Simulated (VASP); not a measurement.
# Ge (P1) in VASP: single point with PBE

Aim: the single point of Ge with PBE.

Everything below comes from runs of VASP 6.6.1. Logs are shortened: lines on timing, memory, paths and dates and some standing lists are left out, and cuts for length are marked.

**1. The cell of the first run**

The typed cell holds 16 atoms: a = 8.136 Å, b = 8.136 Å, c = 8.136 Å, α = 60.00°, β = 60.00°, γ = 60.00°.

**2. Single point, PBE**

Input file INCAR:

```
SYSTEM = Ge
PREC = Accurate
ENCUT = 520
EDIFF = 1E-6
ISMEAR = -1
SIGMA = 0.3
LREAL = Auto
LASPH = .TRUE.
NELM = 60
ALGO = Normal
ISIF = 2
LWAVE = .FALSE.
LCHARG = .TRUE.
GGA = PE
LELF = .TRUE.
LVHAR = .TRUE.
NBANDS = 126
```

Input file KPOINTS:

```
regular mesh
0
G
  2 2 2
  0 0 0
```

Input file POSCAR:

```
Ge
1.0
    0.0000000000      5.7528030000      5.7528030000
    5.7528030000      0.0000000000      5.7528030000
    5.7528030000      5.7528030000      0.0000000000
Ge
16
Direct
   -0.1147353733      0.0268651647     -0.0807867052
    0.1971299904     -0.0473769048      0.0598577772
    0.2180936841      0.1245392898      0.4051329413
    0.2960556793      0.1581750670      0.6233222309
   -0.0843849511      0.4033251269     -0.1386715311
    0.0783618003      0.5600574190      0.1763314336
   -0.2196668302      0.4663465792      0.5697918041
    0.0667674523      0.6993112749      0.4703446303
    0.5196684121      0.0473421391     -0.0123505011
    0.5722427832      0.2077595913      0.2197363616
    0.6325612054     -0.1283200555      0.4959321569
    0.8050771076      0.0571112899      0.6000292379
    0.5548773354      0.6212797483     -0.0756674616
    0.6280590523      0.7343898270      0.2299922316
    0.4605841709      0.4312767185      0.5296809225
    0.2798635726      0.7715369360      0.7134435161
```

Potentials or basis: VASP PAW PBE potentials, release 64 (Ge_d).

The run is started by

```sh
> cat potpaw_PBE.64/Ge_d/POTCAR > POTCAR
> mpirun -np 1 vasp_std > vasp.out
```

OUTCAR:

```text
SYSTEM = Ge
   PREC = Accurate
   ENCUT = 520
   EDIFF = 1E-6
   ISMEAR = -1
   LREAL = Auto
   LASPH = .TRUE.
   NELM = 60
   ISIF = 2
   GGA = PE

 ion  position               nearest neighbor table
   1  0.885  0.027  0.919-   9 2.67  12 2.85  10 2.87
   2  0.197  0.953  0.060-   9 2.80   8 2.88
   3  0.218  0.125  0.405-   4 2.33  16 2.72  10 2.76
   4  0.296  0.158  0.623-   3 2.33  11 2.68  15 2.75  10 2.86  16 2.91
   5  0.916  0.403  0.861-  13 2.49   7 2.82
   6  0.078  0.560  0.176-   7 2.89
   7  0.780  0.466  0.570-  11 2.73   5 2.82   6 2.89
   8  0.067  0.699  0.470-   2 2.88
   9  0.520  0.047  0.988-  14 2.37   1 2.67   2 2.80  12 2.82
  10  0.572  0.208  0.220-  11 2.53   3 2.76   4 2.86   1 2.87
  11  0.633  0.872  0.496-  10 2.53   4 2.68   7 2.73  16 2.80  14 2.91
  12  0.805  0.057  0.600-   9 2.82   1 2.85
  13  0.555  0.621  0.924-   5 2.49  16 2.91
  14  0.628  0.734  0.230-   9 2.37  15 2.81  11 2.91
  15  0.461  0.431  0.530-   4 2.75  14 2.81
  16  0.280  0.772  0.713-   3 2.72  11 2.80  13 2.91   4 2.91

  LATTYP: Found a face centered cubic cell.
 ALAT       =    11.5056060000

  Lattice vectors:

 A1 = (   0.0000000000,   5.7528030000,   5.7528030000)
 A2 = (   5.7528030000,   0.0000000000,   5.7528030000)
 A3 = (   5.7528030000,   5.7528030000,   0.0000000000)

Analysis of symmetry for initial positions (statically):
=====================================================================
 Subroutine PRICEL returns:
 Original cell was already a primitive cell.

 Routine SETGRP: Setting up the symmetry group for a
 face centered cubic supercell.

 Subroutine GETGRP returns: Found  1 space group operations
 (whereof  1 operations were pure point group operations)
 out of a pool of 48 trial point group operations.

The static configuration has the point symmetry C_1 .

Analysis of symmetry for dynamics (positions and initial velocities):
=====================================================================
 Subroutine PRICEL returns:
 Original cell was already a primitive cell.

 Routine SETGRP: Setting up the symmetry group for a
 face centered cubic supercell.

 Subroutine GETGRP returns: Found  1 space group operations
 (whereof  1 operations were pure point group operations)
 out of a pool of 48 trial point group operations.

The dynamic configuration has the point symmetry C_1 .

 Subroutine INISYM returns: Found  1 space group operations
 (whereof  1 operations are pure point group operations),
 and found     1 'primitive' translations

----------------------------------------------------------------------------------------

                                     Primitive cell

  volume of cell :     380.7751

  direct lattice vectors                    reciprocal lattice vectors
     0.000000000  5.752803000  5.752803000    -0.086914153  0.086914153  0.086914153
     5.752803000  0.000000000  5.752803000     0.086914153 -0.086914153  0.086914153
     5.752803000  5.752803000  0.000000000     0.086914153  0.086914153 -0.086914153

  length of vectors
     8.135692024  8.135692024  8.135692024     0.150539729  0.150539729  0.150539729

  position of ions in fractional coordinates (direct lattice)
     0.885264627  0.026865165  0.919213295
     0.197129990  0.952623095  0.059857777
     0.218093684  0.124539290  0.405132941
     0.296055679  0.158175067  0.623322231
     0.915615049  0.403325127  0.861328469
     0.078361800  0.560057419  0.176331434
[... 8 lines left out ...]
     0.460584171  0.431276719  0.529680922
     0.279863573  0.771536936  0.713443516

  ion indices of the primitive-cell ions
   primitive index   ion index
                 1           1
                 2           2
                 3           3
                 4           4
                 5           5
                 6           6
[... 8 lines left out ...]
                15          15
                16          16

----------------------------------------------------------------------------------------

 KPOINTS: regular mesh

Automatic generation of k-mesh.
 Grid dimensions read from file:
 generate k-points for:    2    2    2

 Generating k-lattice:

  Cartesian coordinates                     Fractional coordinates (reciprocal lattice)
    -0.043457076  0.043457076  0.043457076     0.500000000  0.000000000  0.000000000
     0.043457076 -0.043457076  0.043457076     0.000000000  0.500000000  0.000000000
     0.043457076  0.043457076 -0.043457076     0.000000000  0.000000000  0.500000000

  Length of vectors
     0.075269864  0.075269864  0.075269864

  Shift w.r.t. Gamma in fractional coordinates (k-lattice)
     0.000000000  0.000000000  0.000000000

 Subroutine IBZKPT returns following result:
 ===========================================

 Found      8 irreducible k-points:

 Following reciprocal coordinates:
            Coordinates               Weight
  0.000000  0.000000  0.000000      1.000000
  0.500000  0.000000  0.000000      1.000000
  0.000000  0.500000  0.000000      1.000000
  0.000000  0.000000  0.500000      1.000000
  0.500000  0.500000  0.500000      1.000000
  0.500000  0.500000  0.000000      1.000000
  0.000000  0.500000  0.500000      1.000000
  0.500000  0.000000  0.500000      1.000000
   k-points           NKPTS =      8   k-points in BZ     NKDIM =      8   number of bands    NBANDS=    126
   number of dos      NEDOS =    301   number of ions     NIONS =     16
   total plane-waves  NPLWV = 262144
   dimension x,y,z NGX =    64 NGY =   64 NGZ =   64
   dimension x,y,z NGXF=   128 NGYF=  128 NGZF=  128
   ions per type =              16
   NGX,Y,Z   is equivalent  to a cutoff of  13.08, 13.08, 13.08 a.u.
   NGXF,Y,Z  is equivalent  to a cutoff of  26.16, 26.16, 26.16 a.u.
 SYSTEM =  Ge
   PREC   = accura    normal or accurate (medium, high low for compatibility)
   ISTART =      0    job   : 0-new  1-cont  2-samecut
   ICHARG =      2    charge: 1-file 2-atom 10-const
   ISPIN  =      1    spin polarized calculation?
   LNONCOLLINEAR =      F non collinear calculations
   LSORBIT =      F    spin-orbit coupling
   LASPH  =      T    aspherical Exc in radial PAW
   ENCUT  =  520.0 eV  38.22 Ry    6.18 a.u.  15.13 15.13 15.13*2*pi/ulx,y,z
   NELM   =     60;   NELMIN=  2; NELMDL= -5     # of ELM steps
   EDIFF  = 0.1E-05   stopping-criterion for ELM
   LREAL  =      T    real-space projection
   EDIFFG = 0.1E-04   stopping-criterion for IOM
   NSW    =      0    number of steps for IOM
   IBRION =     -1    ionic relax: 0-MD 1-quasi-New 2-CG
   NFREE  =      0    steps in history (QN), initial steepest desc. (CG)
   ISIF   =      2    stress and relaxation
   ISYM   =      2    0-nonsym 1-usesym 2-fastsym
   POTIM  = 0.5000    time-step for ionic-motion
   TEBEG  =    0.0;   TEEND  =   0.0 temperature during run
   PSTRESS=    0.0 pullay stress
   NELECT =     224.0000    total number of electrons
   NUPDOWN=      -1.0000    fix difference up-down
   EMIN   =  10.00;   EMAX   =-10.00  energy-range for DOS
   EFERMI =   0.00;   METHOD = LEGACY
   ISMEAR =    -1;   SIGMA  =   0.30  broadening in eV -4-tet -1-fermi 0-gaus
   EFERMI_NEDOS =   21; number of points for ismear=-14 and -15
   IALGO  =     38    algorithm
   IMIX   =      4    mixing-type and parameters
     AMIX     =   0.40;   BMIX     =  1.00
     AMIX_MAG =   1.60;   BMIX_MAG =  1.00
  volume/ion in A,a.u.               =      23.80       160.60
  Fermi-wavevector in a.u.,A,eV,Ry     =   1.371728  2.592190 25.601235  1.881638
  Thomas-Fermi vector in A             =   2.497399
   LORBIT       =      0    0 simple, 1 ext, 2 COOP (PROOUT), +10 PAW based schemes
   GGA     = PE    functional components
   LHFCALC =     F    Hartree Fock is set to
   AEXX    =    0.0000 exact exchange contribution
   IVDW    =     0    specifies the selected vdW correction
   LEPSILON=     F    determine dielectric tensor
   LRPA    =     F    only Hartree local field effects (RPA)
 non-spin polarized calculation
  energy-cutoff  :      520.00
  volume of cell :      380.78
 maximum number of plane-waves:     10272
 NGX is ok and might be reduce to    64
   NGX = 31   NGY = 31   NGZ = 31

 number of electron     224.0000018 magnetization

 Free energy of the ion-electron system (eV)
  ---------------------------------------------------
  ext. energy  EPLUGINS =         0.00000000
  ---------------------------------------------------
  free energy    TOTEN  =       -65.76195265 eV

  energy without entropy =      -63.17095677  energy(sigma->0) =      -64.46645471

 E-fermi :   4.3334     XC(G=0):  -9.9639

 val. band max:        4.3330828986   @ k =   0.0000   0.5000   0.0000
 cond. band min:       4.3354105173   @ k =   0.0000   0.5000   0.5000
 fundamental gap:      0.0023276187
 Fermi energy:         4.3333646826

 k-point     1 :       0.0000    0.0000    0.0000
  band No.  band energies     occupation
      1     -20.3721      2.00000
      2     -20.3590      2.00000
      3     -20.3511      2.00000
      4     -20.3458      2.00000
      5     -20.3393      2.00000
      6     -20.3336      2.00000
[... 116 lines left out ...]
    123       6.1800      0.00423
    124       6.3635      0.00230

 k-point     2 :       0.5000    0.0000    0.0000
  band No.  band energies     occupation
      1     -20.3701      2.00000
      2     -20.3596      2.00000
      3     -20.3510      2.00000
      4     -20.3470      2.00000
      5     -20.3371      2.00000
      6     -20.3340      2.00000
[... 116 lines left out ...]
    123       7.1196      0.00019
    124       7.2946      0.00010

 k-point     3 :       0.0000    0.5000    0.0000
  band No.  band energies     occupation
      1     -20.3716      2.00000
      2     -20.3598      2.00000
      3     -20.3527      2.00000
      4     -20.3464      2.00000
      5     -20.3344      2.00000
      6     -20.3340      2.00000
[... 116 lines left out ...]
    123       6.8845      0.00041
    124       7.0892      0.00020

 k-point     4 :       0.0000    0.0000    0.5000
  band No.  band energies     occupation
      1     -20.3717      2.00000
      2     -20.3590      2.00000
      3     -20.3505      2.00000
      4     -20.3461      2.00000
      5     -20.3396      2.00000
      6     -20.3341      2.00000
[... 116 lines left out ...]
    123       6.9190      0.00036
    124       7.0733      0.00022

 k-point     5 :       0.5000    0.5000    0.5000
  band No.  band energies     occupation
      1     -20.3713      2.00000
      2     -20.3592      2.00000
      3     -20.3502      2.00000
      4     -20.3462      2.00000
      5     -20.3390      2.00000
      6     -20.3345      2.00000
[... 116 lines left out ...]
    123       7.0940      0.00020
    124       7.2003      0.00014

 k-point     6 :       0.5000    0.5000    0.0000
  band No.  band energies     occupation
      1     -20.3708      2.00000
      2     -20.3591      2.00000
      3     -20.3498      2.00000
      4     -20.3463      2.00000
      5     -20.3390      2.00000
      6     -20.3347      2.00000
[... 116 lines left out ...]
    123       7.1220      0.00018
    124       7.2694      0.00011

 k-point     7 :       0.0000    0.5000    0.5000
  band No.  band energies     occupation
      1     -20.3712      2.00000
      2     -20.3596      2.00000
      3     -20.3514      2.00000
      4     -20.3472      2.00000
      5     -20.3364      2.00000
      6     -20.3341      2.00000
[... 116 lines left out ...]
    123       7.0126      0.00026
    124       7.0553      0.00023

 k-point     8 :       0.5000    0.0000    0.5000
  band No.  band energies     occupation
      1     -20.3707      2.00000
      2     -20.3596      2.00000
      3     -20.3521      2.00000
      4     -20.3466      2.00000
      5     -20.3356      2.00000
      6     -20.3341      2.00000
[... 116 lines left out ...]
    123       7.0770      0.00021
    124       7.4447      0.00006
 [bands above 124 left out]

------------------------ aborting loop because EDIFF is reached ----------------------------------------

  FORCE on cell =-STRESS in cart. coord.  units (eV):
  Direction    XX          YY          ZZ          XY          YZ          ZX
  --------------------------------------------------------------------------------------
  -------------------------------------------------------------------------------------
  Total       -7.2103569     -0.7271538     -4.6815638      0.3186013     -0.0349706      0.8645244
  in kB      -30.3388308     -3.0596262    -19.6984941      1.3405705     -0.1471451      3.6376370
  external PRESSURE =     -17.6989837 kB  Pullay stress =       0.0000000 kB

 VOLUME and BASIS-vectors are now :
 -----------------------------------------------------------------------------
  energy-cutoff  :      520.00
  volume of cell :      380.78
      direct lattice vectors                 reciprocal lattice vectors
     0.000000000  5.752803000  5.752803000    -0.086914153  0.086914153  0.086914153
     5.752803000  0.000000000  5.752803000     0.086914153 -0.086914153  0.086914153
     5.752803000  5.752803000  0.000000000     0.086914153  0.086914153 -0.086914153

 POSITION                                       TOTAL-FORCE (eV/Angst)
 -----------------------------------------------------------------------------------
      5.44260     10.38081      5.24730        -0.076024      0.369140      0.451079
      5.82460      1.47840      6.61430        -0.347984      0.019581     -0.100573
      3.04710      3.58530      1.97110        -1.053487     -1.944246     -0.504254
      4.49580      5.28900      2.61310         1.756434      1.432616      0.364501
      7.27530     10.22241      7.58760        -0.734011      0.245765      0.260685
      4.23630      1.46520      3.67270         0.561752     -0.024156     -0.008713
[... 8 lines left out ...]
      5.52820      5.69680      5.13070        -0.055328     -0.178584      0.345428
      8.54280      5.71430      6.04850        -0.237465      0.209211     -0.473545
 -----------------------------------------------------------------------------------
    total drift:                                0.000640      0.000107      0.000436

  FREE ENERGIE OF THE ION-ELECTRON SYSTEM (eV)
  ---------------------------------------------------
  free  energy   TOTEN  =       -65.7619526525 eV

  energy  without entropy=      -63.1709567679  energy(sigma->0) =      -64.46645471
```

Wall time 35 min (1 thread of Intel Xeon 8259CL, shared host); peak memory 0.67 GiB.

Results:

| Item | Value |
| --- | --- |
| Free energy | -65.7620 eV |
| Pressure | -1.8 GPa |
| Largest force | 2.296 eV/Å |
| Band gap on the k mesh | 0.01 eV (least direct gap 0.13 eV) |

Forces in eV/Å, atoms in the order of the input:
```
Ge  -0.076  0.369  0.451
Ge  -0.348  0.020 -0.101
Ge  -1.053 -1.944 -0.504
Ge   1.756  1.433  0.365
Ge  -0.734  0.246  0.261
Ge   0.562 -0.024 -0.009
Ge  -0.250  0.472  0.035
Ge  -0.155 -0.095 -0.149
Ge   0.363 -1.429  0.366
Ge  -0.182 -0.718  0.688
Ge  -0.372  0.785  0.042
Ge   0.231 -0.022 -0.164
Ge   0.819 -0.682 -0.395
Ge  -0.267  1.560 -0.758
Ge  -0.055 -0.179  0.345
Ge  -0.237  0.209 -0.474
```

Caveat: the k points lie up to 0.47 Å⁻¹ apart; the smearing spreads over this small gap; the atoms stand as in a frame of molecular dynamics; so wide a smearing shifts energies and pressures; semilocal functionals underestimate gaps, and a narrow one can read as zero; forces of over 1 eV/Å act on the atoms, so gaps and moduli don't describe the material at rest.
